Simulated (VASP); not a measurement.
Here is a VASP 6.6.1 calculation.

INCAR

```
ALGO = Normal
EDIFF = 1E-7
ENCUT = 520
GGA = CA
ISIF = 2
ISMEAR = -1
LASPH = T
LCHARG = T
LELF = T
LREAL = F
LVHAR = T
LWAVE = F
NBANDS = 19
NELM = 80
PREC = Accurate
SIGMA = 0.03
```

File KPOINTS:

```
k-points
0
Gamma
  12 12 7
```

File POSCAR:

```
Cr
1.0
    2.8679429795      0.0000000000      0.0000000000
   -1.4339714897      2.4837114769      0.0000000000
    0.0000000000      0.0000000000      4.6601431612
Cr
2
Direct
    0.3333333333      0.6666666667      0.2500000000
    0.6666666667      0.3333333333      0.7500000000
```

Potentials or basis: VASP PAW LDA potentials, release 64 (Cr_pv).

Command:

```bash
$ cat potpaw_LDA.64/Cr_pv/POTCAR > POTCAR
$ mpirun -np 1 vasp_std > vasp.out
```

(1) What does it give for the pressure?

(2) Estimate the band gap on the k mesh.

Results:

(1) -46.4 GPa.

(2) zero (bands 12 and 13 overlap by 0.72 eV).

Caveat: the cell stands under tension; the run has no spin polarisation.

Time and hardware: the LDA single point behind this (2 atoms in its input) took 16 s (wall time) on one MPI rank of Intel Xeon 6975P-C (Granite Rapids). The host was shared, so the time is rough.
